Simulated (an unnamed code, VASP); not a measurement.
# MoS2: VASP beside the unnamed code

```xyz
3
Lattice="3.0730 0.0000 0.0000 -1.5365 2.7156 0.0000 0.0000 0.0000 32.4116" Properties=species:S:1:pos:R:3 pbc="T T T"
S     0.0000   -0.0124   14.5810
S     0.0000    1.8228   17.8306
Mo    1.5365    0.9052   16.2058
```

Change from the starting cell: strain along x -0.020, atoms relaxed.

Alike in both runs: functional PBE; dispersion D3(BJ); k mesh 18 × 18 × 1; occupations gaussian, width 0.1 eV; no spin polarisation.

The unnamed code relaxed the structure, and its values are those at the end. VASP's run is a single point on that final structure, the one shown.

|  | VASP | unnamed code |
| --- | --- | --- |
| version | VASP 6.6.1 | unnamed code |
| potentials or method | VASP PAW PBE potentials, release 64 (S, Mo_sv) | scalar-relativistic, plane waves, PAW |
| plane-wave cutoff (eV) | 520 | 420 |
| valence electrons in the cell | 26 | 26 |

The unnamed code gave:

```
gap on the k mesh at the Fermi level (eV) : none
rms of the force components (eV/Å)        : 0.002
```

**Question.** Estimate VASP's values.

**Answer.** gap on the k mesh at the Fermi level (eV): none; rms of the force components (eV/Å): 0.006.

A gap of «none» marks a metal or a gap that the smearing closes. The unnamed code's warnings: stress scf threshold loose.

Time and hardware:

- unnamed code: 52 s of wall time on 2 threads of an Intel Xeon Platinum 8259CL (Skylake/Cascade Lake), started by `dft run input.yaml --threads 2 --pin off --max-ram 5120MiB --backend cpu --events-out ev --progress --plain --runs-dir out`.

Each run was timed once on a shared host, so it is rough. The unnamed code's time covers its whole relaxation, of 4 steps. The unnamed code was a development build. These times show the scale of the cost.
